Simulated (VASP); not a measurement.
# Ir2Os (I4/mmm) in VASP: single point with PBE

Aim: the single point of Ir2Os with PBE.

All numbers are computed with VASP 6.6.1; they aren't measurements. Logs are shortened: lines on timing, memory, paths and dates and some standing lists are left out, and cuts for length are marked.

## Step 1: The cell of the first run

It takes space group I4/mmm (No. 139, tetragonal). Conventional cell: a = 3.722 Å, b = 3.722 Å, c = 6.104 Å, α = 90.00°, β = 90.00°, γ = 90.00°. Within 3.3 Å of Os (site symmetry 4/mmm) lie 10 Ir at 2.48 to 2.69 Å. Ir (site symmetry 4mm) has 1 Ir at 1.14 Å within 1.5 Å.

## Step 2: Single point, PBE

Input file INCAR:

```
SYSTEM = Ir2Os
PREC = Accurate
ENCUT = 600
EDIFF = 1E-6
ISMEAR = 0
SIGMA = 0.1
LREAL = .False.
LASPH = .True.
NELM = 120
ALGO = Normal
ISIF = 2
LWAVE = .False.
LCHARG = .True.
GGA = PE
LELF = .True.
LVHAR = .True.
NBANDS = 20
GGA_COMPAT = .False.
```

Input file KPOINTS:

```
Automatic mesh
0
Gamma
  6 6 6
  0 0 0
```

Input file POSCAR:

```
Ir2Os
1.0
   -1.8608956936      1.8608956936      3.0520602893
    1.8608956936     -1.8608956936      3.0520602893
    1.8608956936      1.8608956936     -3.0520602893
Os Ir
1 2
Direct
    0.0000000000      0.0000000000      0.0000000000
    0.5930000000      0.5930000000      0.0000000000
    0.4070000000      0.4070000000      0.0000000000
```

Potentials or basis: VASP PAW PBE potentials, release 64 (Os, Ir).

On the command line:

```console
> cat potpaw_PBE.64/Os/POTCAR potpaw_PBE.64/Ir/POTCAR > POTCAR
> mpirun -np 1 vasp_std > vasp.out
```

OUTCAR:

```text
SYSTEM = Ir2Os
   PREC = Accurate
   ENCUT = 600
   EDIFF = 1E-6
   ISMEAR = 0
   LREAL = .False.
   LASPH = .True.
   NELM = 120
   ISIF = 2
   GGA = PE

 ion  position               nearest neighbor table
   1  0.000  0.000  0.000-   2 2.48   3 2.48   2 2.69   3 2.69   2 2.69   2 2.69   2 2.69   3 2.69
                             3 2.69   3 2.69
   2  0.593  0.593  0.000-   3 1.14   1 2.48   1 2.69   1 2.69   1 2.69   1 2.69   3 3.26   3 3.26
                             3 3.26   3 3.26
   3  0.407  0.407  0.000-   2 1.14   1 2.48   1 2.69   1 2.69   1 2.69   1 2.69   2 3.26   2 3.26
                             2 3.26   2 3.26

 -----------------------------------------------------------------------------
|                                                                             |
|           W    W    AA    RRRRR   N    N  II  N    N   GGGG   !!!           |
|           W    W   A  A   R    R  NN   N  II  NN   N  G    G  !!!           |
|           W    W  A    A  R    R  N N  N  II  N N  N  G       !!!           |
|           W WW W  AAAAAA  RRRRR   N  N N  II  N  N N  G  GGG   !            |
|           WW  WW  A    A  R   R   N   NN  II  N   NN  G    G                |
|           W    W  A    A  R    R  N    N  II  N    N   GGGG   !!!           |
|                                                                             |
|     The distance between some ions is very small. Please check the          |
|     nearest-neighbor list in the OUTCAR file.                               |
|     I HOPE YOU KNOW WHAT YOU ARE DOING!                                     |
|                                                                             |
 -----------------------------------------------------------------------------

  LATTYP: Found a body centered tetragonal cell.
 ALAT       =     3.7217913872
 C/A-ratio  =     1.6401028278

  Lattice vectors:

 A1 = (  -1.8608956936,   1.8608956936,   3.0520602893)
 A2 = (   1.8608956936,  -1.8608956936,   3.0520602893)
 A3 = (   1.8608956936,   1.8608956936,  -3.0520602893)

Analysis of symmetry for initial positions (statically):
=====================================================================
 Subroutine PRICEL returns:
 Original cell was already a primitive cell.

 Routine SETGRP: Setting up the symmetry group for a
 body centered tetragonal supercell.

 Subroutine GETGRP returns: Found 16 space group operations
 (whereof 16 operations were pure point group operations)
 out of a pool of 16 trial point group operations.

The static configuration has the point symmetry D_4h.

Analysis of symmetry for dynamics (positions and initial velocities):
=====================================================================
 Subroutine PRICEL returns:
 Original cell was already a primitive cell.

 Routine SETGRP: Setting up the symmetry group for a
 body centered tetragonal supercell.

 Subroutine GETGRP returns: Found 16 space group operations
 (whereof 16 operations were pure point group operations)
 out of a pool of 16 trial point group operations.

The dynamic configuration has the point symmetry D_4h.

 Subroutine INISYM returns: Found 16 space group operations
 (whereof 16 operations are pure point group operations),
 and found     1 'primitive' translations

----------------------------------------------------------------------------------------

                                     Primitive cell

  volume of cell :      42.2763

  direct lattice vectors                    reciprocal lattice vectors
    -1.860895694  1.860895694  3.052060289     0.000000000  0.268687816  0.163823763
     1.860895694 -1.860895694  3.052060289     0.268687816  0.000000000  0.163823763
     1.860895694  1.860895694 -3.052060289     0.268687816  0.268687816  0.000000000

  length of vectors
     4.030004662  4.030004662  4.030004662     0.314692497  0.314692497  0.379981954

  position of ions in fractional coordinates (direct lattice)
     0.000000000  0.000000000  0.000000000
     0.593000000  0.593000000  0.000000000
     0.407000000  0.407000000  0.000000000

  ion indices of the primitive-cell ions
   primitive index   ion index
                 1           1
                 2           2
                 3           3

----------------------------------------------------------------------------------------

 KPOINTS: Automatic mesh

Automatic generation of k-mesh.
 Grid dimensions read from file:
 generate k-points for:    6    6    6

 Generating k-lattice:

  Cartesian coordinates                     Fractional coordinates (reciprocal lattice)
     0.000000000  0.044781303  0.027303960     0.166666667  0.000000000  0.000000000
     0.044781303  0.000000000  0.027303960     0.000000000  0.166666667  0.000000000
     0.044781303  0.044781303  0.000000000     0.000000000  0.000000000  0.166666667

  Length of vectors
     0.052448750  0.052448750  0.063330326

  Shift w.r.t. Gamma in fractional coordinates (k-lattice)
     0.000000000  0.000000000  0.000000000

 Subroutine IBZKPT returns following result:
 ===========================================

 Found     30 irreducible k-points:

 Following reciprocal coordinates:
            Coordinates               Weight
  0.000000  0.000000  0.000000      1.000000
  0.166667  0.000000  0.000000      8.000000
  0.333333  0.000000  0.000000      8.000000
  0.500000 -0.000000  0.000000      4.000000
  0.166667  0.166667  0.000000      8.000000
  0.333333  0.166667  0.000000     16.000000
[... 16 lines left out ...]
 -0.333333 -0.333333  0.166667      8.000000
 -0.166667 -0.333333  0.166667      8.000000
 [... further k-points ...]
   k-points           NKPTS =     30   k-points in BZ     NKDIM =     30   number of bands    NBANDS=     20
   number of dos      NEDOS =    301   number of ions     NIONS =      3
   total plane-waves  NPLWV =  32768
   dimension x,y,z NGX =    32 NGY =   32 NGZ =   32
   dimension x,y,z NGXF=    64 NGYF=   64 NGZF=   64
   ions per type =               1   2
   NGX,Y,Z   is equivalent  to a cutoff of  13.20, 13.20, 13.20 a.u.
   NGXF,Y,Z  is equivalent  to a cutoff of  26.40, 26.40, 26.40 a.u.
 SYSTEM =  Ir2Os
   PREC   = accura    normal or accurate (medium, high low for compatibility)
   ISTART =      0    job   : 0-new  1-cont  2-samecut
   ICHARG =      2    charge: 1-file 2-atom 10-const
   ISPIN  =      1    spin polarized calculation?
   LNONCOLLINEAR =      F non collinear calculations
   LSORBIT =      F    spin-orbit coupling
   LASPH  =      T    aspherical Exc in radial PAW
   ENCUT  =  600.0 eV  44.10 Ry    6.64 a.u.   8.05  8.05  8.05*2*pi/ulx,y,z
   NELM   =    120;   NELMIN=  2; NELMDL= -5     # of ELM steps
   EDIFF  = 0.1E-05   stopping-criterion for ELM
   LREAL  =      F    real-space projection
   EDIFFG = 0.1E-04   stopping-criterion for IOM
   NSW    =      0    number of steps for IOM
   IBRION =     -1    ionic relax: 0-MD 1-quasi-New 2-CG
   NFREE  =      0    steps in history (QN), initial steepest desc. (CG)
   ISIF   =      2    stress and relaxation
   ISYM   =      2    0-nonsym 1-usesym 2-fastsym
   POTIM  = 0.5000    time-step for ionic-motion
   TEBEG  =    0.0;   TEEND  =   0.0 temperature during run
   PSTRESS=    0.0 pullay stress
   NELECT =      26.0000    total number of electrons
   NUPDOWN=      -1.0000    fix difference up-down
   EMIN   =  10.00;   EMAX   =-10.00  energy-range for DOS
   EFERMI =   0.00;   METHOD = LEGACY
   ISMEAR =     0;   SIGMA  =   0.10  broadening in eV -4-tet -1-fermi 0-gaus
   EFERMI_NEDOS =   21; number of points for ismear=-14 and -15
   IALGO  =     38    algorithm
   IMIX   =      4    mixing-type and parameters
     AMIX     =   0.40;   BMIX     =  1.00
     AMIX_MAG =   1.60;   BMIX_MAG =  1.00
  volume/ion in A,a.u.               =      14.09        95.10
  Fermi-wavevector in a.u.,A,eV,Ry     =   1.392196  2.630868 26.370925  1.938208
  Thomas-Fermi vector in A             =   2.515962
   LORBIT       =      0    0 simple, 1 ext, 2 COOP (PROOUT), +10 PAW based schemes
   GGA     = PE    functional components
   LHFCALC =     F    Hartree Fock is set to
   AEXX    =    0.0000 exact exchange contribution
   IVDW    =     0    specifies the selected vdW correction
   LEPSILON=     F    determine dielectric tensor
   LRPA    =     F    only Hartree local field effects (RPA)
 non-spin polarized calculation
 Gauss-broadening in eV      SIGMA  =   0.10
  energy-cutoff  :      600.00
  volume of cell :       42.28
 maximum number of plane-waves:      1452
   NGX = 17   NGY = 17   NGZ = 17

 number of electron      25.9999999 magnetization

 Free energy of the ion-electron system (eV)
  ---------------------------------------------------
  ext. energy  EPLUGINS =         0.00000000
  ---------------------------------------------------
  free energy    TOTEN  =        54.10146908 eV

  energy without entropy =       54.11202060  energy(sigma->0) =       54.10674484

 E-fermi :  10.0629     XC(G=0): -13.3795

 val. band max:       10.0401840302   @ k =   0.5000   0.5000   0.0000
 cond. band min:      10.0801832856   @ k =   0.5000   0.5000   0.3333
 fundamental gap:      0.0399992554
 Fermi energy:        10.0628708438

 k-point     1 :       0.0000    0.0000    0.0000
  band No.  band energies     occupation
      1      -3.3444      2.00000
      2      -3.2752      2.00000
      3      -3.2752      2.00000
      4      -1.7320      2.00000
      5      -1.2051      2.00000
      6       0.9705      2.00000
[... 12 lines left out ...]
     19      19.4428      0.00000
     20      21.1579      0.00000

 k-point     2 :       0.1667    0.0000    0.0000
  band No.  band energies     occupation
      1      -3.4067      2.00000
      2      -3.3658      2.00000
      3      -3.1382      2.00000
      4      -1.5263      2.00000
      5      -1.0658      2.00000
      6       1.4119      2.00000
[... 12 lines left out ...]
     19      19.2463      0.00000
     20      19.9855      0.00000
[... 465 lines left out ...]
      3      -3.1773      2.00000
      4      -1.2681      2.00000
      5      -1.1270      2.00000
      6       2.4779      2.00000
[... 12 lines left out ...]
     19      16.5791      0.00000
     20      21.6516      0.00000

 k-point    24 :      -0.1667   -0.3333    0.1667
  band No.  band energies     occupation
      1      -3.6429      2.00000
      2      -3.6097      2.00000
      3      -3.1771      2.00000
      4      -1.3426      2.00000
      5      -1.3330      2.00000
      6       2.1760      2.00000
[... 12 lines left out ...]
     19      17.7726      0.00000
     20      20.6584      0.00000

 [... further k-points ...]
[... 5 lines left out ...]
  --------------------------------------------------------------------------------------
  -------------------------------------------------------------------------------------
  Total       11.2787171     11.2787171    360.3587517      0.0000000      0.0000000      0.0000000
  in kB      427.4379970    427.4379970  13656.7857107      0.0000000      0.0000000      0.0000000
  external PRESSURE =    4837.2205682 kB  Pullay stress =       0.0000000 kB

 VOLUME and BASIS-vectors are now :
 -----------------------------------------------------------------------------
  energy-cutoff  :      600.00
  volume of cell :       42.28
      direct lattice vectors                 reciprocal lattice vectors
    -1.860895694  1.860895694  3.052060289     0.000000000  0.268687816  0.163823763
     1.860895694 -1.860895694  3.052060289     0.268687816  0.000000000  0.163823763
     1.860895694  1.860895694 -3.052060289     0.268687816  0.268687816  0.000000000

 POSITION                                       TOTAL-FORCE (eV/Angst)
 -----------------------------------------------------------------------------------
      0.00000      0.00000      0.00000         0.000000      0.000000      0.000000
      0.00000      0.00000      3.61974         0.000000      0.000000    306.715732
      0.00000      0.00000      2.48438        -0.000000     -0.000000   -306.715732
 -----------------------------------------------------------------------------------
    total drift:                               -0.000000     -0.000000      0.000000

  FREE ENERGIE OF THE ION-ELECTRON SYSTEM (eV)
  ---------------------------------------------------
  free  energy   TOTEN  =        54.1014690835 eV

  energy  without entropy=       54.1120205989  energy(sigma->0) =       54.10674484
```

It took 28 s on 1 thread of Intel Xeon 8481C, shared host; peak memory 0.2 GiB.

Results:

```
Free energy            : 54.1015 eV
Pressure               : 483.7 GPa
Largest force          : 306.716 eV/Å
Band gap on the k mesh : zero (bands 13 and 14 overlap by 0.58 eV)
```

Forces in eV/Å, atoms in the order of the input:
```
Os     0.000    0.000    0.000
Ir     0.000    0.000  306.716
Ir     0.000    0.000 -306.716
```

Caveat: atoms lie so close that the PAW spheres overlap strongly, which falsifies energies and pressures; the stress differs along the axes, from 43 to 1366 GPa; spin-orbit coupling is left out, which moves the levels of the heavy elements; forces of over 1 eV/Å act on the atoms, so gaps and moduli don't describe the material at rest.

The gap in the log of VASP goes by the Fermi energy; the results here count the filled bands.